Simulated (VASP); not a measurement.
Co3Sn2S2, 7 atoms in the cell. The cell holds a disordered packing, 7 atoms: a = 4.527 Å, b = 5.163 Å, c = 5.226 Å, α = 101.52°, β = 96.26°, γ = 86.11°. 

```yaml
Program: VASP 6.6.1
Task: single point
Functional: PBE
Potentials_or_basis: VASP PAW PBE potentials, release 64 (Co, S, Sn_d)
Cutoff: 520 eV
k_mesh: 4 × 4 × 4, shifted
Occupations: fermi-dirac, width 0.1 eV
Spin: no spin polarisation
Dipole_correction: no
Further_INCAR_settings: ALGO = Normal; EDIFF = 1e-06; NBANDS = 42
```

Potentials or basis: VASP PAW PBE potentials, release 64 (Co, S, Sn_d).

Launch:

```sh
$ cat potpaw_PBE.64/Co/POTCAR potpaw_PBE.64/S/POTCAR potpaw_PBE.64/Sn_d/POTCAR > POTCAR
$ mpirun -np 1 vasp_std > vasp.out
```

Hardware: 1 thread of Intel(R) Xeon(R) Platinum 8375C CPU @ 2.90GHz (Ice Lake) (shared host).

**Question.** How long does it take, and how much memory?

**Answer.** Wall time 3 min on 1 thread of Intel(R) Xeon(R) Platinum 8375C CPU @ 2.90GHz (Ice Lake) (shared host), peak memory 0.31 GiB. Counts: scf iterations 20, k points 32.
